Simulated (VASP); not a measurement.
The system is Au.

```xyz
1
Lattice="0.0000 2.0400 2.0400 2.0400 0.0000 2.0400 2.0400 2.0400 0.0000" Properties=species:S:1:pos:R:3 pbc="T T T"
Au    0.0000    0.0000    0.0000
```

Base run:

| Item | Value |
| --- | --- |
| Program | VASP 6.6.1 |
| Functional | PBEsol |
| Potentials or basis | VASP PAW PBE potentials, release 64 (Au) |
| Cutoff | 500 eV |
| k mesh | 14 × 14 × 14 |
| Occupations | gaussian, width 0.05 eV |
| Spin | no spin polarisation |
| Hubbard terms | Au d U = 1.0 eV |

Its results: band gap on the k mesh zero (an odd number of electrons rules out a gap without spin polarisation); pressure -0.7 GPa.

Task: The run is repeated on the same cell with these changes: hubbard terms from Au d U = 1.0 eV to none; dispersion from none to D3(BJ). What comes out?

Result: Band gap on the k mesh zero (an odd number of electrons rules out a gap without spin polarisation); pressure -6.0 GPa.

Several settings changed at once.

Caveats: the PAW data sets were made with another functional, which shifts forces and pressure a little; spin-orbit coupling is left out, which moves the levels of the heavy elements; U without spin polarisation on a metal has little footing (at least some runs); the U is typed as a test and isn't derived for this compound (at least some runs); the cell stands under tension (at least some runs).

Wall time of the runs: PBEsol+D3(BJ) single point, 12 s on one MPI rank of Intel Xeon 8481C; PBEsol+U single point, 29 s on one MPI rank of Intel Xeon (Emerald Rapids). Launch command: `mpirun -np 1 vasp_std > vasp.out`. Each time covers all that its run computed. The hosts were shared with other jobs.
